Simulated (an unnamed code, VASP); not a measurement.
**CdO: VASP beside the unnamed code**

```
Cd O
1.0
     0.00000    2.36099    2.36099
     2.36099    0.00000    2.36099
     2.36099    2.36099    0.00000
Cd O
1 1
Direct
  0.21000 0.74400 0.02700
  0.71000 0.24400 0.52700
```

Alike in both runs: task single point; functional PBE; k mesh 6 × 6 × 6; occupations gaussian, width 0.1 eV; no spin polarisation.

|  | VASP | unnamed code |
| --- | --- | --- |
| version | VASP 6.6.1 | unnamed code |
| potentials or method | VASP PAW PBE potentials, release 64 (Cd_sv_GW, O) | scalar-relativistic, plane waves, PAW |
| plane-wave cutoff (eV) | 700 | 420 |
| valence electrons in the cell | 26 | 26 |

|  | VASP | unnamed code | unnamed code less VASP |
| --- | --- | --- | --- |
| gap on the k mesh at the Fermi level (eV) | none | none | - |
| pressure (GPa) | 3.7 | 3.9 | +0.20 |

A gap of «none» marks a metal or a gap that the smearing closes.

The k mesh is coarse, so the values compare programs but aren't converged.

Time and hardware:

- unnamed code: 1.8 s of wall time on 1 thread (processor not recorded), started by `dft run input.yaml --threads 1 --pin off --max-ram 1331MiB --backend cpu --events-out ev --progress --plain --runs-dir out`.

Each time is that of a single run on a host shared with other jobs, which can slow it. A time includes anything else that the run computed. The unnamed code was a development build.
